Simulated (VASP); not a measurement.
# MgCdO: single point with PBE

Crystal: MgCdO.

```xyz
3
Lattice="3.1690 0.0000 0.0000 0.0000 3.4078 0.0000 0.0000 0.0000 4.8459" Properties=species:S:1:pos:R:3 pbc="T T T"
Mg    0.0000    1.7039    1.9719
Cd    1.5845    0.0000    4.6511
O     1.5845    1.7039    3.0688
```

```yaml
Program: VASP 6.6.1
Task: single point
Functional: PBE
Potentials_or_basis: VASP PAW PBE potentials, release 64 (Mg_sv, Cd_sv_GW, O)
Cutoff: 750 eV
k_mesh: 6 × 6 × 4
Occupations: gaussian, width 0.1 eV
Spin: no spin polarisation
```

```json
{"Pressure": "-0.2 GPa", "Largest force": "0.038 eV/Å", "Band gap on the k mesh": "zero (bands 18 and 19 overlap by 1.86 eV)"}
```

Forces on the atoms (eV/Å):
```
Mg   0.000  0.000 -0.038
Cd   0.000  0.000  0.011
O    0.000  0.000  0.026
```

Stress tensor (GPa, compression positive):
```
 0.05  0.00  0.00
 0.00 -0.65  0.00
 0.00  0.00 -0.09
```

Levels at points of the mesh, in eV from the Fermi level:
```
           k point  band 15  band 16  band 17  band 18  band 19  band 20  band 21  band 22
(0.00, 0.00, 0.00)    -5.32    -4.24    -2.88    -2.58     3.00     4.19     7.66     9.30
(0.50, 0.00, 0.00)    -5.20    -3.61    -2.32    -1.29    -0.37     4.50     7.18     7.31
(0.00, 0.50, 0.00)    -5.43    -3.58    -2.71    -0.85    -0.67     3.51     6.41     8.02
(0.50, 0.50, 0.00)    -4.20    -3.97    -3.13     0.15     2.52     2.57     3.99     6.38
(0.00, 0.00, 0.50)    -6.48    -2.85    -2.43    -1.64    -0.32     7.05     8.12     9.08
(0.50, 0.00, 0.50)    -4.73    -4.23    -2.20    -1.15     0.56     3.93     4.15    10.47
(0.00, 0.50, 0.50)    -5.09    -4.64    -2.72    -2.35     1.33     3.72     5.29    10.41
(0.50, 0.50, 0.50)    -4.23    -3.98    -3.75     1.18     1.60     3.09     3.66     4.25
```

Wall time 92 s on 1 thread of AMD EPYC 7R43 64-Core Processor (Zen 3) (shared host), peak memory 0.25 GiB.
